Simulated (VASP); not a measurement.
Write the native input for VASP 6.6.1 that does the following.

- Task: relaxation of cell and atoms
- Functional: LDA
- Potentials or basis: VASP PAW LDA potentials, release 64 (C)
- Cutoff: 600 eV
- k mesh: 20 × 20 × 8
- Occupations: gaussian, width 0.1 eV
- Spin: no spin polarisation
- Target pressure: 50 GPa
- Dipole correction: no
- Further INCAR settings: ALGO = Normal; EDIFF = 1e-06; IBRION = 2; EDIFFG = -0.008; NSW = 70; ISIF = 3

The structure of C lies in POSCAR:

```
C
1.0
    1.1743313497     -2.0256418297      0.0000000000
    1.1743313497      2.0256418297      0.0000000000
    0.0000000000      0.0000000000      5.2572065775
C
4
Direct
    0.0833940146      0.9166059854      0.7500000000
    0.5833940146      0.4166059854      0.2500000000
    0.9166059854      0.0833940146      0.2500000000
    0.4166059854      0.5833940146      0.7500000000
```

One way to write it, as run:

INCAR

```
SYSTEM = C
ALGO = Normal ; EDIFF = 1E-6
EDIFFG = -0.008 ; ENCUT = 600
GGA = CA ; IBRION = 2
ISIF = 3 ; ISMEAR = 0
LASPH = .TRUE. ; LCHARG = .FALSE.
LREAL = .FALSE. ; LWAVE = .FALSE.
NELM = 100 ; NSW = 70
PREC = Accurate ; PSTRESS = 500.0
SIGMA = 0.1
```

KPOINTS

```
k-points
0
G
  20 20 8
  0 0 0
```

Potentials or basis: VASP PAW LDA potentials, release 64 (C).

The run is started by

```bash
$ cat potpaw_LDA.64/C/POTCAR > POTCAR
$ mpirun -np 1 vasp_std > vasp.out
```

It gave:

```json
{
  "Relaxed volume": "6.10 Å³/atom",
  "Relaxed cell": "a = 2.378 Å, b = 2.378 Å, c = 4.968 Å, α = 90.00°, β = 90.00°, γ = 119.65°",
  "Space group after relaxing (to 0.1 Å)": "Fmmm (No. 69)",
  "Energy change on relaxing (the run minimises the enthalpy)": "+7.7 meV/atom",
  "Ionic steps": "11",
  "Pressure after relaxing": "50.0 GPa",
  "Largest force after relaxing": "0.007 eV/Å",
  "Band gap on the k mesh": "zero (bands 8 and 9 overlap by 0.66 eV)"
}
```

Caveat: the cell is relaxed towards a set pressure, so the run minimises the enthalpy, not the energy.

Wall time 7.4 min on 1 thread of AMD EPYC 9R45 (Zen 5) (shared host), peak memory 0.23 GiB.
